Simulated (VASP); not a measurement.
InAs: single point with PBE

The system is InAs.

```
In As
1.0
    -0.07560    3.02400    3.02400
     2.94840    0.00000    2.94840
     3.02400    3.02400   -0.07560
In As
1 1
Cartesian
  0.0000 0.0000 0.0000
  4.4226 4.5360 4.4226
```

This cell differs from its parent crystal: strain -0.0500 x Voigt [0, 0, 0, 0, 1, 0].

```json
{
 "Program": "VASP 6.6.1",
 "Task": "single point",
 "Functional": "PBE",
 "Potentials or basis": "VASP PAW PBE potentials, release 64 (In_d, As)",
 "Cutoff": "500 eV",
 "k mesh": "14 × 14 × 14",
 "Occupations": "gaussian, width 0.15 eV",
 "Spin": "no spin polarisation",
 "Dipole correction": "no",
 "Further INCAR settings": "ALGO = Normal; EDIFF = 1e-06; NBANDS = 16"
}
```

The pressure is 4.2 GPa. The largest force is 0.449 eV/Å.

Forces in eV/Å, atoms in the order of the input:
```
In   0.000  0.449  0.000
As   0.000 -0.449  0.000
```

Stress tensor (GPa, compression positive):
```
4.19 0.00 3.21
0.00 4.15 0.00
3.21 0.00 4.19
```

Levels at points of the mesh, in eV from the Fermi level:
```tsv
k point	band 5	band 6	band 7	band 8	band 9	band 10	band 11	band 12	band 13	band 14
(0.00, 0.00, 0.00)	-14.43	-12.03	-0.42	-0.23	-0.14	-0.09	3.44	3.79	4.08	7.37
(0.50, 0.00, 0.00)	-14.42	-10.66	-5.90	-1.06	-1.04	0.94	4.45	4.78	6.72	8.78
(0.00, 0.50, 0.00)	-14.42	-10.45	-5.95	-1.25	-1.23	0.65	4.28	4.60	6.65	8.93
(0.50, 0.50, 0.00)	-14.41	-10.01	-6.00	-2.48	-2.48	1.39	1.90	8.59	9.04	9.54
(0.50, 0.00, 0.50)	-14.41	-10.03	-5.99	-2.68	-2.27	1.28	2.03	9.02	9.10	9.14
```

Run time: 3.9 min on 1 thread of Intel Xeon 6975P-C (shared host), peak memory 0.48 GiB.

Caveat: the cell differs from its parent crystal (strain -0.0500 x Voigt [0, 0, 0, 0, 1, 0]); spin-orbit coupling is left out, which moves the levels of the heavy elements.
